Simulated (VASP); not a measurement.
Runs of VASP 6.6.1 on Cr. The structure is that of space group Im-3m (No. 229), or close to it. The cells are those of the table. 

```tsv
cell	gap on the mesh (eV)	pressure (GPa)
a = 2.498 Å, angles 109.5°, 1 atom	none	-9.3
a = 2.433 Å, angles 109.5°, 1 atom	none	11.2
a = 2.450 Å, angles 109.5°, 1 atom	none	4.9
a = 2.467 Å, angles 109.5°, 1 atom	none	-0.5
a = 2.447 Å, angles 109.5°, 1 atom	none	(b)
a = 2.483 Å, angles 109.5°, 1 atom	none	(a)
a = 2.499 Å, angles 109.5°, 1 atom	none	-9.7
```

Alike in all rows: task single point; level PBE; potentials or basis VASP PAW PBE potentials, release 64 (Cr_pv); no spin polarisation; k mesh 22 × 22 × 22; cutoff (eV) 520; smearing gaussian 0.05 eV.

Problem. Fill in the values left out.

Solution. (a) -5.1; (b) 6.2.

Caveats: the run has no spin polarisation.

A gap of «none» marks levels without a gap at the run's occupations.

Run times: 7 timed runs behind this (PBE single point) took 14 to 22 s of wall time each (median 15 s), on one MPI rank of Intel Xeon 6975P-C (Granite Rapids). Launch command: `mpirun -np 1 vasp_std > vasp.out`. The hosts were shared with other jobs, which can slow a run.
